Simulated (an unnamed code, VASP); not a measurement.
# Two plane-wave programs on Cd

File INCAR:

```
SYSTEM = Cd
PREC = Accurate
ENCUT = 520
EDIFF = 1E-7
ISMEAR = 0
SIGMA = 0.6
LREAL = .FALSE.
LASPH = .TRUE.
NELM = 80
ALGO = Normal
ISIF = 2
LWAVE = .FALSE.
LCHARG = .FALSE.
GGA = PE
NBANDS = 19
```

File KPOINTS:

```
regular mesh
0
G
  12 12 6
  0 0 0
```

Contents of POSCAR:

```
Cd
1.0
    3.0007103730      0.0000000000      0.0000000000
   -1.5003551865      2.5986914124      0.0000000000
    0.0000000000      0.0000000000      5.9261569577
Cd
2
Direct
    0.3333333333      0.6666666667      0.2500000000
    0.6666666667      0.3333333333      0.7500000000
```

Input for the unnamed code:

```yaml
crystal:
  lattice:
    - [3.000710373, 0.0, 0.0]
    - [-1.5003551865, 2.5986914124, 0.0]
    - [0.0, 0.0, 5.9261569577]
  atoms:
    - { symbol: Cd, position: [0.3333333333, 0.6666666667, 0.25] }
    - { symbol: Cd, position: [0.6666666667, 0.3333333333, 0.75] }
hamiltonian:
  xc: pbe
  pseudopotentials:
    kind: paw
    paw:
      Cd: "pseudopotentials/Cd.paw"
basis:
  ecutwfc: 420
  fft_grid_basis: typed
kpoints:
  mp_grid: { grid: [12, 12, 6], shift: [0, 0, 0] }
magnetization:
  spin_polarized: false
scf:
  occupations: { method: gaussian, width: 0.6 }
  lower_state_search: "off"
output:
  stress: true
  write_density: true
  write_potential: true
  elf: true
  volumetric_format: npy
```

Alike in both runs: task single point; functional PBE; k mesh 12 × 12 × 6; occupations gaussian, width 0.6 eV; no spin polarisation.

|  | VASP | unnamed code |
| --- | --- | --- |
| version | VASP 6.6.1 | unnamed code |
| potentials or method | VASP PAW PBE potentials, release 64 (Cd) | plane waves (420 eV) with PAW, scalar-relativistic |
| plane-wave cutoff (eV) | 520 | 420 |
| valence electrons in the cell | 24 | 40 |

|  | VASP | unnamed code | unnamed code less VASP |
| --- | --- | --- | --- |
| pressure (GPa) | 0.6 | 0.3 | -0.28 |
| traceless stress, the component that is largest in VASP (GPa) | -0.74 | -0.61 | +0.132 |

With one functional, cell and mesh, what is left measures potentials, basis and numerics. VASP's potentials hold 24 valence electrons a cell and the unnamed code's 40, so a difference there can come from the potentials and not from the codes.

Run times:

- unnamed code: 4.6 s of wall time on 1 thread of an Intel Xeon Platinum 8259CL (Skylake/Cascade Lake), started by `dft run input.yaml --threads 1 --pin off --max-ram 3584MiB --backend cpu --events-out ev --progress --plain --runs-dir out`.

Each time is that of a single run on a host shared with other jobs, which can slow it. A run may also have computed things that aren't shown. The unnamed code was a development build. These times show the scale of the cost.
